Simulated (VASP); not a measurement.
The system is Ga3As.

```
Ga As
1.0
     2.23751    1.29183    4.91526
    -2.23751    1.29183    4.91526
     0.00000   -2.58366    4.91526
Ga As
3 1
Direct
  0.19916 0.19916 0.19916
  0.80084 0.80084 0.80084
  0.50000 0.50000 0.50000
  0.00000 0.00000 0.00000
```

The cell was generated, and may not be a known phase.

* Program: VASP 6.6.1
* Task: relaxation of cell and atoms
* Functional: PBE
* Potentials or basis: VASP PAW PBE potentials, release 64 (Ga_d, As)
* Cutoff: 600 eV
* k mesh: 6 × 6 × 6
* Occupations: gaussian, width 0.1 eV
* Spin: no spin polarisation

At the start: pressure 1.8 GPa; volume 21.31 Å³/atom.

Question: Where does the relaxation end?

Answer: Over 20 steps the energy falls by 263.1 meV/atom and the volume is 19.89 Å³/atom (-6.7 %); space group R-3m (No. 166, to 0.1 Å) before and after.

Step by step:
```csv
step,energy change (eV),largest force (eV/Å),pressure (GPa),volume (Å³)
1,0.0000,1.1673,1.85,85.24
2,-0.3444,0.8760,-0.72,88.16
3,-0.5428,0.4985,-3.25,92.31
4,-0.6843,0.6164,-1.02,85.66
5,-0.7083,0.7104,0.96,81.22
6,-0.8248,0.5422,1.12,79.33
7,-0.9556,0.2484,2.15,75.83
8,-0.6422,0.6632,10.42,69.08
9,-0.9663,0.1555,2.62,74.94
10,-1.0170,0.0856,-1.45,81.89
11,-1.0247,0.0270,-0.74,79.92
12,-1.0248,0.0193,-0.59,79.75
13,-1.0422,0.0591,0.20,79.03
14,-1.0453,0.0531,1.11,78.05
15,-1.0477,0.0597,0.73,78.46
16,-1.0487,0.0265,-0.30,80.35
17,-1.0511,0.0472,0.14,79.44
18,-1.0517,0.0428,-0.05,79.70
19,-1.0517,0.0418,-0.10,79.75
20,-1.0523,0.0252,0.18,79.58
```

Final structure:
```
CELL_PARAMETERS angstrom
2.27200 1.31174 4.45011
-2.27200 1.31174 4.45011
0.00000 -2.62348 4.45011
ATOMIC_POSITIONS crystal
Ga 0.24352 0.24352 0.24352
Ga 0.75648 0.75648 0.75648
Ga 0.50000 0.50000 0.50000
As 0.00000 0.00000 0.00000
```

Cost: the PBE cell relaxation behind this (4 atoms in its input) took 40 min (wall time) on one MPI rank of Intel Xeon 8259CL. The command was `mpirun -np 1 vasp_std > vasp.out`. The host was shared, so the time is rough.
